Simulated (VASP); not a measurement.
Write the native input for VASP 6.6.1 that does the following.

| Property | Result |
| --- | --- |
| Task | single point |
| Functional | r2SCAN |
| Dispersion | D4 |
| Potentials or basis | VASP PAW PBE potentials, release 64 (Ra_sv, S) |
| Cutoff | 550 eV |
| k mesh | 6 × 6 × 6 |
| Occupations | gaussian, width 0.05 eV |
| Spin | no spin polarisation |
| Dipole correction | no |
| Further INCAR settings | ALGO = Normal; EDIFF = 1e-06; NBANDS = 15 |

RaS:

```xyz
2
Lattice="3.9407 0.0000 0.0000 0.0000 3.9407 0.0000 0.0000 0.0000 3.9407" Properties=species:S:1:pos:R:3 pbc="T T T"
Ra    0.0000    0.0000    0.0000
S     1.9704    1.9704    1.9704
```

The input as run:

POSCAR

```
RaS
1.0
    3.9407398938      0.0000000000      0.0000000000
    0.0000000000      3.9407398938      0.0000000000
    0.0000000000      0.0000000000      3.9407398938
Ra S
1 1
Direct
    0.0000000000      0.0000000000      0.0000000000
    0.5000000000      0.5000000000      0.5000000000
```

INCAR.step1

```
PREC = Accurate ; ENCUT = 550
ISMEAR = 0 ; SIGMA = 0.05
LREAL = F ; LASPH = T
NELM = 120 ; NBANDS = 15
GGA = PE ; ALGO = Normal
EDIFF = 1E-5 ; LWAVE = T
LCHARG = F ; GGA_COMPAT = F
```

INCAR.step2

```
PREC = Accurate ; ENCUT = 550
EDIFF = 1E-6 ; ISMEAR = 0
SIGMA = 0.05 ; LREAL = F
LASPH = T ; NELM = 120
ALGO = Normal ; ISIF = 2
LWAVE = F ; LCHARG = T
METAGGA = R2SCAN ; LMIXTAU = T
IVDW = 13 ; VDW_S6 = 1.0
VDW_S8 = 0.6018749 ; VDW_A1 = 0.51559235
VDW_A2 = 5.77342911 ; LELF = T
LVHAR = T ; NBANDS = 15
ISTART = 1 ; GGA_COMPAT = F
```

KPOINTS

```
Automatic mesh
0
Gamma
  6 6 6
```

Potentials or basis: VASP PAW PBE potentials, release 64 (Ra_sv, S).

Launch:

```console
$ cat potpaw_PBE.64/Ra_sv/POTCAR potpaw_PBE.64/S/POTCAR > POTCAR
$ cp INCAR.step1 INCAR
$ mpirun -np 1 vasp_std > vasp.out
$ cp INCAR.step2 INCAR
$ mpirun -np 1 vasp_std > vasp.out
```

Results of the run:

The pressure is -0.6 GPa and the band gap on the k mesh is 2.33 eV. The dispersion energy per atom is -0.115 eV.

Caveat: the PAW data sets were made with another functional, which shifts forces and pressure a little; spin-orbit coupling is left out, which moves the levels of the heavy elements.

Wall time 47 s on 1 thread of Intel(R) Xeon(R) Platinum 8488C (Sapphire Rapids) (shared host), peak memory 0.19 GiB.
